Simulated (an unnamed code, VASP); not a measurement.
KBr in VASP and in the unnamed code

The input POSCAR:

```
KBr
1.0
    0.0000000000      3.3022478201      3.3022478201
    3.2210125237      0.0000000000      3.3022478201
    3.2210125237      3.3022478201      0.0000000000
K Br
1 1
Direct
    0.0000000000      0.0000000000      0.0000000000
    0.5000000000      0.5000000000      0.5000000000
```

The input INCAR.step1:

```
SYSTEM = KBr
ALGO = Normal
EDIFF = 1E-5
ENCUT = 520
GGA = PE
ISIF = 2
ISMEAR = 0
LASPH = .True.
LCHARG = .False.
LREAL = .False.
LWAVE = .True.
NBANDS = 15
NELM = 80
PREC = Accurate
SIGMA = 0.01
```

File INCAR.step2:

```
SYSTEM = KBr
ALGO = Normal
EDIFF = 1E-7
ENCUT = 520
GGA = PE
HFSCREEN = 0.2079
ISIF = 2
ISMEAR = 0
ISTART = 1
LASPH = .True.
LCHARG = .False.
LHFCALC = .True.
LREAL = .False.
LWAVE = .False.
NBANDS = 15
NELM = 80
PREC = Accurate
PRECFOCK = Normal
SIGMA = 0.01
```

Contents of KPOINTS:

```
k-points
0
Gamma
  4 4 4
  0 0 0
```

Input for the unnamed code:

```yaml
crystal:
  lattice:
    - [0.0, 3.3022478201, 3.3022478201]
    - [3.2210125237, 0.0, 3.3022478201]
    - [3.2210125237, 3.3022478201, 0.0]
  atoms:
    - { symbol: K, position: [0.0, 0.0, 0.0] }
    - { symbol: Br, position: [0.5, 0.5, 0.5] }
kpoints:
  mp_grid: { grid: [4, 4, 4] }
  band_path:
    path:
      - [0.0, 0.0, 0.0]
      - [0.5, 0.0, 0.5]
      - [0.625, 0.25, 0.625]
      - [0.375, 0.375, 0.75]
      - [0.5, 0.5, 0.5]
      - [0.5, 0.25, 0.75]
    npoints: 1
hamiltonian:
  xc: hse06
scf:
  occupations: { method: fixed }
  n_extra_bands: 4
output:
  forces: true
  stress: true
  eigenvalues: true
```

Change from the starting cell: uniaxial_x strain -2.5%.

Alike in both runs: task single point; functional HSE06; k mesh 4 × 4 × 4; no spin polarisation.

|  | VASP | unnamed code |
| --- | --- | --- |
| version | VASP 6.6.1 | unnamed code |
| potentials or method | VASP PAW PBE potentials, release 64 (K_sv, Br) | plane waves, PAW |
| plane-wave cutoff (eV) | 520 | 420 |
| occupations | gaussian, width 0.01 eV | fixed |
| valence electrons in the cell | 16 | 16 |

|  | VASP | unnamed code | unnamed code less VASP |
| --- | --- | --- | --- |
| gap on the k mesh at the Fermi level (eV) | 5.66 | 5.66 | +0.004 |
| pressure (GPa) | 0.9 | 0.9 | -0.03 |
| traceless stress, the component that is largest in VASP (GPa) | 0.65 | 0.64 | -0.009 |

The unnamed code's warnings: stress exchange threshold loose, stress scf threshold loose.
